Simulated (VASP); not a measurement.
# HC20 in VASP: notebook, part 2 of 2

VASP 6.6.1. Earlier steps stand in the parts before.

**4. Single point, LDA**

INCAR

```
SYSTEM = HC20
PREC = Accurate ; ENCUT = 520
EDIFF = 1E-7 ; ISMEAR = 0
SIGMA = 0.05 ; LREAL = Auto
LASPH = .True. ; NELM = 100
ALGO = Normal ; ISIF = 2
LWAVE = .False. ; LCHARG = .True.
LDIPOL = .True. ; IDIPOL = 3
DIPOL = 0.5 0.5 0.288 ; GGA = CA
LELF = .True. ; LVHAR = .True.
LVACPOTAV = .True. ; NBANDS = 108
LUSENCCL = .False.
```

KPOINTS

```
Automatic mesh
0
Gamma
  4 4 1
  0 0 0
```

POSCAR

```
HC20
1.0
    7.2015518731      0.0000000000      0.0000000000
   -3.3194130427      7.7907812636      0.0000000000
    0.0000000000      0.0000000000     22.7916832250
C H
40 2
Direct
    0.2501129010      0.1667043003      0.1755026147
    0.2501129010      0.6667043003      0.1755026147
    0.7501129009      0.1667043003      0.1755026147
    0.7501129009      0.6667043003      0.1755026147
    0.2498870990      0.3332956997      0.1755026147
    0.2498870990      0.8332956997      0.1755026147
    0.7498870990      0.3332956997      0.1755026147
    0.7498870990      0.8332956997      0.1755026147
    0.2501129010      0.4167043003      0.2291325538
    0.2501129010      0.9167043003      0.2291325538
    0.7501129009      0.4167043003      0.2291325538
    0.7501129009      0.9167043003      0.2291325538
    0.2498870990      0.0832956997      0.2291325538
    0.2498870991      0.5832956997      0.2291325538
    0.7498870990      0.0832956997      0.2291325538
    0.7498870990      0.5832956997      0.2291325538
    0.2500458055      0.1676520614      0.2827258575
    0.2500458055      0.6676520614      0.2827258575
    0.7500458055      0.1676520614      0.2827258575
    0.7500458055      0.6676520614      0.2827258575
    0.2499541945      0.3323479386      0.2827258575
    0.2499541945      0.8323479386      0.2827258575
    0.7499541945      0.3323479386      0.2827258575
    0.7499541945      0.8323479386      0.2827258575
    0.2500622594      0.4183368654      0.3365410697
    0.2500622594      0.9183368654      0.3365410697
    0.7500622594      0.4183368654      0.3365410697
    0.7500622594      0.9183368654      0.3365410697
    0.2499377406      0.0816631346      0.3365410697
    0.2499377406      0.5816631346      0.3365410697
    0.7499377406      0.0816631346      0.3365410697
    0.7499377406      0.5816631346      0.3365410697
    0.2501903787      0.1771682769      0.3857408485
    0.2501903787      0.6771682769      0.3857408485
    0.7501903787      0.1771682769      0.3857408485
    0.7501903787      0.6771682769      0.3857408485
    0.2498096213      0.3228317231      0.3857408485
    0.2498096213      0.8228317231      0.3857408485
    0.7498096213      0.3228317231      0.3857408485
    0.7498096213      0.8228317231      0.3857408485
    0.9998096213      0.1663687580      0.4054848926
    0.9998096213      0.4792946882      0.4054848926
```

Potentials or basis: VASP PAW LDA potentials, release 64 (C, H).

The run is started by

```sh
> cat potpaw_LDA.64/C/POTCAR potpaw_LDA.64/H/POTCAR > POTCAR
> mpirun -np 1 vasp_std > vasp.out
```

OUTCAR:

```text
SYSTEM = HC20
   PREC = Accurate
   ENCUT = 520
   EDIFF = 1E-7
   ISMEAR = 0
   LREAL = Auto
   LASPH = .True.
   NELM = 100
   ISIF = 2
   GGA = CA

 ion  position               nearest neighbor table
   1  0.250  0.167  0.176-   5 1.41  13 1.41
   2  0.250  0.667  0.176-   6 1.41  14 1.41
   3  0.750  0.167  0.176-   7 1.41  15 1.41
   4  0.750  0.667  0.176-   8 1.41  16 1.41
   5  0.250  0.333  0.176-   1 1.41   9 1.41
   6  0.250  0.833  0.176-   2 1.41  10 1.41
   7  0.750  0.333  0.176-   3 1.41  11 1.41
   8  0.750  0.833  0.176-   4 1.41  12 1.41
   9  0.250  0.417  0.229-  14 1.41   5 1.41  21 1.41
  10  0.250  0.917  0.229-  13 1.41   6 1.41  22 1.41
  11  0.750  0.417  0.229-  16 1.41   7 1.41  23 1.41
  12  0.750  0.917  0.229-  15 1.41   8 1.41  24 1.41
  13  0.250  0.083  0.229-  10 1.41   1 1.41  17 1.41
  14  0.250  0.583  0.229-   9 1.41   2 1.41  18 1.41
[... 16 lines left out ...]
  31  0.750  0.082  0.337-  35 1.38  28 1.38  19 1.43
  32  0.750  0.582  0.337-  36 1.38  27 1.38  20 1.43
[... 270 lines left out ...]
 Fermi energy:        -3.3836439068

 k-point     1 :       0.0000    0.0000    0.0000
  band No.  band energies     occupation
      1     -22.1907      2.00000
      2     -21.8283      2.00000
      3     -20.8695      2.00000
      4     -20.6335      2.00000
      5     -20.4796      2.00000
      6     -20.3310      2.00000
[... 949 lines left out ...]
     92      -0.5933      0.00000
     93      -0.4799      0.00000
 [bands above 93 left out]

------------------------ aborting loop because EDIFF is reached ----------------------------------------

  FORCE on cell =-STRESS in cart. coord.  units (eV):
  Direction    XX          YY          ZZ          XY          YZ          ZX
  --------------------------------------------------------------------------------------
  -------------------------------------------------------------------------------------
  Total       -9.1444789     -2.5250655     -3.4783820     -3.1486993      0.1615765      0.1988280
  in kB      -11.4573991     -3.1637323     -4.3581719     -3.9451023      0.2024442      0.2491178
  external PRESSURE =      -6.3264344 kB  Pullay stress =       0.0000000 kB

 VOLUME and BASIS-vectors are now :
 -----------------------------------------------------------------------------
  energy-cutoff  :      520.00
  volume of cell :     1278.74
      direct lattice vectors                 reciprocal lattice vectors
     7.201551873  0.000000000  0.000000000     0.138858960  0.059163545 -0.000000000
    -3.319413043  7.790781264  0.000000000     0.000000000  0.128356832  0.000000000
     0.000000000  0.000000000 22.791683225     0.000000000 -0.000000000  0.043875654

 POSITION                                       TOTAL-FORCE (eV/Angst)
 -----------------------------------------------------------------------------------
      1.24784      1.29876      4.00000        -2.766549      6.591994      1.024287
     -0.41187      5.19415      4.00000        -2.718480      6.516015      1.021202
      4.84862      1.29876      4.00000        -2.697999      6.449598      1.160857
      3.18891      5.19415      4.00000        -2.742136      6.602540      1.188138
      0.69323      2.59663      4.00000         2.785186     -6.569126      1.066433
     -0.96648      6.49202      4.00000         2.659355     -6.577091      1.048136
[... 34 lines left out ...]
      6.64793      1.29614      9.24168        -0.901121      0.182712     -0.084649
      5.60920      3.73408      9.24168        -0.962466     -0.564726      0.390993
 -----------------------------------------------------------------------------------
    total drift:                               -0.000001      0.000215     -0.043216

  FREE ENERGIE OF THE ION-ELECTRON SYSTEM (eV)
  ---------------------------------------------------
  free  energy   TOTEN  =      -367.3149558869 eV

  energy  without entropy=     -367.3068671839  energy(sigma->0) =     -367.31091154

 vacuum level on the upper side and lower side of the slab         2.468         3.274
```

It took 5 min on 1 × NVIDIA H100 80GB with 1 thread of AMD EPYC 7R13 (Zen 3), shared host; peak memory 2.3 GiB.

What came out:

* Free energy: -367.3150 eV
* Largest force: 7.257 eV/Å
* Band gap on the k mesh: 0.05 eV (least direct gap 0.08 eV)

Forces on the atoms (eV/Å):
```
C   -2.767  6.592  1.024
C   -2.718  6.516  1.021
C   -2.698  6.450  1.161
C   -2.742  6.603  1.188
C    2.785 -6.569  1.066
C    2.659 -6.577  1.048
C    2.746 -6.387  1.114
C    2.737 -6.608  1.228
C   -0.222  0.529 -1.161
C   -0.128  0.512 -1.055
C   -0.210  0.377 -1.229
C   -0.142  0.393 -1.250
C    0.205 -0.494 -1.122
C    0.235 -0.493 -1.099
C    0.129 -0.364 -1.180
C    0.141 -0.424 -1.231
C    0.043 -0.039 -0.006
C    0.143 -0.134 -0.005
C    0.064 -0.339 -0.211
C    0.007 -0.028 -0.055
C    0.004  0.094  0.036
C   -0.064  0.060 -0.139
C   -0.243  0.242 -0.064
C   -0.010  0.037 -0.043
C   -0.083  0.671 -0.551
C    0.045  0.252  0.023
C   -0.574 -0.423 -1.206
C   -0.018  0.041 -0.069
C    0.261 -0.609 -0.513
C    0.376 -0.036 -0.803
C   -0.897  0.022 -0.972
C    0.047 -0.184 -0.026
C   -0.143 -1.488  0.635
C   -0.538 -1.842  0.749
C    4.124 -3.785  1.113
C    0.133 -0.208  0.180
C   -1.258  1.280  0.504
C   -0.459  1.064  0.245
C    0.923  5.383  1.157
C   -0.030  0.295  0.192
H   -0.901  0.183 -0.085
H   -0.962 -0.565  0.391
```

**5. Single point, LDA**

INCAR

```
ALGO = Normal
DIPOL = 0.5 0.5 0.290
EDIFF = 1E-6
ENCUT = 520
GGA = CA
IDIPOL = 3
ISIF = 2
ISMEAR = 0
LASPH = True
LCHARG = False
LDIPOL = True
LREAL = Auto
LUSENCCL = False
LWAVE = False
NBANDS = 108
NELM = 60
PREC = Accurate
SIGMA = 0.05
```

KPOINTS

```
k-points
0
Gamma
  4 4 1
```

Edit POSCAR of step 4 so:

```diff
@@ -48,3 +48,3 @@
     0.7498096213      0.8228317231      0.3857408485
-    0.9998096213      0.1663687580      0.4054848926
-    0.9998096213      0.4792946882      0.4054848926
+    0.9998096213      0.1663687580      0.4616457293
+    0.9998096213      0.4792946882      0.4616457293
```

Potentials or basis: VASP PAW LDA potentials, release 64 (C, H).

The run is started by

```sh
> cat potpaw_LDA.64/C/POTCAR potpaw_LDA.64/H/POTCAR > POTCAR
> mpirun -np 1 vasp_std > vasp.out
```

OUTCAR:

```text
EDIFF = 1E-6
   ENCUT = 520
   GGA = CA
   ISIF = 2
   ISMEAR = 0
   LASPH = True
   LREAL = Auto
   NELM = 60
   PREC = Accurate

 ion  position               nearest neighbor table
   1  0.250  0.167  0.176-   5 1.41  13 1.41
   2  0.250  0.667  0.176-   6 1.41  14 1.41
   3  0.750  0.167  0.176-   7 1.41  15 1.41
   4  0.750  0.667  0.176-   8 1.41  16 1.41
   5  0.250  0.333  0.176-   1 1.41   9 1.41
   6  0.250  0.833  0.176-   2 1.41  10 1.41
   7  0.750  0.333  0.176-   3 1.41  11 1.41
   8  0.750  0.833  0.176-   4 1.41  12 1.41
   9  0.250  0.417  0.229-  14 1.41   5 1.41  21 1.41
  10  0.250  0.917  0.229-  13 1.41   6 1.41  22 1.41
[... 1267 lines left out ...]
  external PRESSURE =      -8.1727656 kB  Pullay stress =       0.0000000 kB

 VOLUME and BASIS-vectors are now :
 -----------------------------------------------------------------------------
  energy-cutoff  :      520.00
  volume of cell :     1278.74
      direct lattice vectors                 reciprocal lattice vectors
     7.201551873  0.000000000  0.000000000     0.138858960  0.059163545 -0.000000000
    -3.319413043  7.790781264  0.000000000     0.000000000  0.128356832  0.000000000
     0.000000000  0.000000000 22.791683225     0.000000000 -0.000000000  0.043875654

 POSITION                                       TOTAL-FORCE (eV/Angst)
 -----------------------------------------------------------------------------------
      1.24784      1.29876      4.00000        -2.701717      6.459355      1.073892
     -0.41187      5.19415      4.00000        -2.684887      6.388926      1.059021
      4.84862      1.29876      4.00000        -2.734754      6.446066      1.140429
      3.18891      5.19415      4.00000        -2.770944      6.556374      1.168899
      0.69323      2.59663      4.00000         2.736979     -6.451091      1.104241
     -0.96648      6.49202      4.00000         2.703773     -6.455506      1.101144
[... 34 lines left out ...]
      6.64793      1.29614     10.52168        -0.359057     -0.198837     -1.093597
      5.60920      3.73408     10.52168        -0.148142      0.014712     -1.142963
 -----------------------------------------------------------------------------------
    total drift:                                0.000075      0.000106     -0.043495

  FREE ENERGIE OF THE ION-ELECTRON SYSTEM (eV)
  ---------------------------------------------------
  free  energy   TOTEN  =      -364.8803950037 eV

  energy  without entropy=     -364.8615424124  energy(sigma->0) =     -364.87096871

 vacuum level on the upper side and lower side of the slab         2.464         3.026
```

Wall time 3.1 min (1 × NVIDIA H100 80GB with 1 thread of AMD EPYC 7R13 (Zen 3), shared host); peak memory 2.3 GiB.

Results:

| Item | Value |
| --- | --- |
| Free energy | -364.8804 eV |
| Largest force | 7.213 eV/Å |
| Band gap on the k mesh | 0.03 eV |

Forces in eV/Å, atoms in the order of the input:
```
C   -2.702  6.459  1.074
C   -2.685  6.389  1.059
C   -2.735  6.446  1.140
C   -2.771  6.556  1.169
C    2.737 -6.451  1.104
C    2.704 -6.456  1.101
C    2.722 -6.426  1.115
C    2.745 -6.544  1.167
C   -0.174  0.424 -1.124
C   -0.167  0.420 -1.117
C   -0.163  0.380 -1.196
C   -0.147  0.398 -1.204
C    0.155 -0.419 -1.150
C    0.161 -0.401 -1.143
C    0.149 -0.375 -1.170
C    0.171 -0.413 -1.205
C   -0.069  0.005 -0.038
C    0.035 -0.066 -0.014
C    0.086 -0.092 -0.112
C    0.024 -0.002 -0.034
C   -0.043 -0.041 -0.047
C   -0.082  0.017 -0.112
C   -0.023  0.100 -0.069
C    0.018  0.030 -0.038
C   -0.019  0.197  0.024
C    0.145 -0.022  0.014
C   -0.008 -0.193 -0.268
C   -0.051  0.000  0.030
C    0.062 -0.185 -0.078
C    0.097  0.009 -0.118
C   -0.282  0.177 -0.202
C   -0.032 -0.063  0.026
C    0.171 -0.766  0.448
C   -0.147 -1.080  0.578
C    1.657 -2.176  0.854
C    0.191 -0.332  0.177
C   -0.572  0.848  0.233
C   -0.335  0.920  0.218
C   -0.261  2.515  0.960
C   -0.057  0.396  0.184
H   -0.359 -0.199 -1.094
H   -0.148  0.015 -1.143
```

Levels at points of the mesh, in eV from the valence-band top:
| k point | band 78 | band 79 | band 80 | band 81 | band 82 | band 83 | band 84 | band 85 |
| --- | --- | --- | --- | --- | --- | --- | --- | --- |
| (0.00, 0.00, 0.00) | -0.76 | -0.36 | -0.32 | -0.01 | 0.03 | 0.39 | 0.57 | 0.70 |
| (0.50, 0.00, 0.00) | -0.98 | -0.35 | -0.18 | -0.01 | 0.09 | 0.25 | 0.39 | 0.97 |
| (0.00, 0.50, 0.00) | -1.09 | -1.08 | -1.07 | 0.00 | 0.03 | 0.62 | 0.64 | 0.70 |
| (0.50, 0.50, 0.00) | -1.17 | -0.77 | -0.76 | -0.05 | 0.08 | 0.50 | 0.65 | 0.77 |

**6. Summary**

```csv
cell,gap on the mesh (eV),largest force (eV/Å)
"as given, atomic positions A",0.03,7.27
"as given, atomic positions B",0.02,7.24
"as given, atomic positions C",0.05,7.26
"as given, atomic positions D",0.03,7.21
```

Alike in all rows: task single point; level LDA; potentials or basis VASP PAW LDA potentials, release 64 (C, H); no spin polarisation; k mesh 4 × 4 × 1; cutoff (eV) 520; smearing gaussian 0.05 eV.

Total energies depend on the potentials used, so only differences within one code and one set of settings carry meaning.
